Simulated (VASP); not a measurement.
# Ti: relaxation of cell and atoms with PBEsol

Ti:

```xyz
2
Lattice="2.9500 0.0000 0.0000 -1.4750 2.5548 0.0000 0.0000 0.0000 4.6800" Properties=species:S:1:pos:R:3 pbc="T T T"
Ti    0.0000    1.7032    1.1700
Ti    1.4750    0.8516    3.5100
```

| Item | Value |
| --- | --- |
| Program | VASP 6.6.1 |
| Task | relaxation of cell and atoms |
| Functional | PBEsol |
| Potentials or basis | VASP PAW PBE potentials, release 64 (Ti_sv) |
| Cutoff | 600 eV |
| k mesh | 18 × 18 × 10 |
| Occupations | fermi-dirac, width 0.08 eV |
| Spin | no spin polarisation |
| Dipole correction | no |
| Further INCAR settings | ALGO = Normal; EDIFF = 1e-07; IBRION = 2; EDIFFG = -0.002; NSW = 100; ISIF = 3 |

```
Relaxed volume                        : 16.69 Å³/atom
Relaxed cell                          : a = 2.899 Å, b = 2.899 Å, c = 4.588 Å, α = 90.00°, β = 90.00°, γ = 120.00°
Space group after relaxing (to 0.1 Å) : P6_3/mmc (No. 194)
Energy gained by relaxing             : 18.1 meV/atom
Ionic steps                           : 8
Pressure after relaxing               : 0.0 GPa
Band gap on the k mesh                : zero (bands 12 and 13 overlap by 1.12 eV)
```

Step by step:
```
step  energy change (eV)  largest force (eV/Å)  pressure (GPa)  volume (Å³)
   1              0.0000                0.0000           -5.88        35.27
   2             -0.0159                0.0000            5.09        32.07
   3             -0.0362                0.0000           -0.02        33.39
   4             -0.0362                0.0000            0.10        33.35
   5             -0.0362                0.0000           -0.06        33.40
   6             -0.0362                0.0000           -0.02        33.39
   7             -0.0362                0.0000           -0.01        33.39
   8             -0.0362                0.0000           -0.01        33.38
```

Final structure:
```cif
data_structure
_symmetry_space_group_name_H-M 'P 1'
_symmetry_Int_Tables_number 1
_cell_length_a 2.8987
_cell_length_b 2.8987
_cell_length_c 4.5877
_cell_angle_alpha 90.000
_cell_angle_beta 90.000
_cell_angle_gamma 120.000
_cell_volume 33.38
loop_
_atom_site_label
_atom_site_type_symbol
_atom_site_fract_x
_atom_site_fract_y
_atom_site_fract_z
_atom_site_occupancy
Ti1 Ti 0.33333 0.66667 0.25000 1
Ti2 Ti 0.66667 0.33333 0.75000 1
```

Levels at points of the mesh, in eV from the Fermi level:
```tsv
k point	band 10	band 11	band 12	band 13	band 14	band 15
(0.00, 0.00, 0.00)	-2.78	0.80	0.80	0.91	0.94	1.34
(0.50, 0.00, 0.00)	-2.27	-1.94	-0.57	0.49	0.68	1.25
(0.00, 0.00, 0.50)	-4.38	0.11	0.11	0.70	0.70	0.70
(0.50, 0.00, 0.50)	-2.65	-0.85	-0.85	1.46	1.46	1.81
```

Run time: 8.8 min on 1 thread of Intel Xeon 8481C (shared host), peak memory 0.27 GiB.

Caveat: the PAW data sets were made with another functional, which shifts forces and pressure a little.
